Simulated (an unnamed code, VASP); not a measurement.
**TePt in VASP and in the unnamed code**

The input POSCAR:

```
TePt
1.0
    4.1109998117      0.0000000000      0.0000000000
   -2.0554999058      3.5602302719      0.0000000000
    0.0000000000      0.0000000000      5.4460000000
Te Pt
2 2
Direct
    0.3333333333      0.6666666667      0.2500000000
    0.6666666667      0.3333333333      0.7500000000
    0.0000000000      0.0000000000      0.0114763129
    0.0000000000      0.0000000000      0.5114763129
```

The input INCAR.step1:

```
ALGO = Normal ; EDIFF = 1E-4
ENCUT = 520 ; GGA = PE
ISMEAR = 0 ; LASPH = True
LCHARG = False ; LREAL = False
LWAVE = True ; NBANDS = 24
NELM = 60 ; PREC = Accurate
SIGMA = 0.15
```

File INCAR.step2:

```
ALGO = Normal ; EDIFF = 1E-6
ENCUT = 520 ; ISIF = 2
ISMEAR = 0 ; ISTART = 1
LASPH = True ; LCHARG = True
LELF = True ; LMIXTAU = True
LREAL = False ; LVHAR = True
LWAVE = False ; METAGGA = R2SCAN
NBANDS = 24 ; NELM = 60
PREC = Accurate ; SIGMA = 0.15
```

Contents of KPOINTS:

```
k-points
0
Gamma
  12 12 10
```

Input for the unnamed code:

```yaml
crystal:
  lattice:
    - [4.1109998117, 0.0, 0.0]
    - [-2.0554999058, 3.5602302719, 0.0]
    - [0.0, 0.0, 5.446]
  atoms:
    - { symbol: Te, position: [0.3333333333, 0.6666666667, 0.25] }
    - { symbol: Te, position: [0.6666666667, 0.3333333333, 0.75] }
    - { symbol: Pt, position: [0.0, 0.0, 0.0114763129] }
    - { symbol: Pt, position: [0.0, 0.0, 0.5114763129] }
basis:
  ecutwfc: 500
kpoints:
  mp_grid: { grid: [12, 12, 10] }
hamiltonian:
  xc: r2scan
scf:
  occupations: { method: gaussian, width: 0.15 }
output:
  forces: true
  stress: true
  eigenvalues: true
```

Change from the starting cell: all Pt atoms moved +0.062 Å, as atom 3 along Cartesian [0 0 1].

Alike in both runs: task single point; functional r2SCAN; k mesh 12 × 12 × 10; occupations gaussian, width 0.15 eV; no spin polarisation.

|  | VASP | unnamed code |
| --- | --- | --- |
| version | VASP 6.6.1 | unnamed code |
| potentials or method | VASP PAW PBE potentials, release 64 (Te, Pt) | scalar-relativistic, plane waves, PAW |
| plane-wave cutoff (eV) | 520 | 500 |
| valence electrons in the cell | 32 | 68 |

VASP gave:

```
gap on the k mesh at the Fermi level (eV)                     : none
pressure (GPa)                                                : 15.7
traceless stress, the component that is largest in VASP (GPa) : 0.53
rms of the force components (eV/Å)                            : 0.136
```

**Question.** Which values does the unnamed code return?

**Answer.** gap on the k mesh at the Fermi level (eV): none; pressure (GPa): 15.6; traceless stress, the component that is largest in VASP (GPa): 0.46; rms of the force components (eV/Å): 0.137.

VASP's potentials were made for PBE, not for r2SCAN. Atom by atom the forces differ by 0.001 eV/Å (rms over components). A gap of «none» marks a metal or a gap that the smearing closes. VASP's potentials hold 32 valence electrons a cell and the unnamed code's 68, so a difference there can come from the potentials and not from the codes.

Neither program's run includes spin-orbit coupling.

Cost of the runs:

|  | VASP | unnamed code |
| --- | --- | --- |
| wall time | not given | 78 s |
| run on | 1 core | 1 thread |
| processor | Intel Xeon 8259CL | Arm Neoverse V1 |
| launch command | `mpirun -np 1 vasp_std > vasp.out` | `dft run input.yaml --threads 1 --pin off --max-ram 2560MiB --backend cpu --events-out ev --progress --plain --runs-dir out` |

Each time is that of a single run on a host shared with other jobs, which can slow it. A run may also have computed things that aren't shown. The unnamed code was a development build. These times show the scale of the cost.
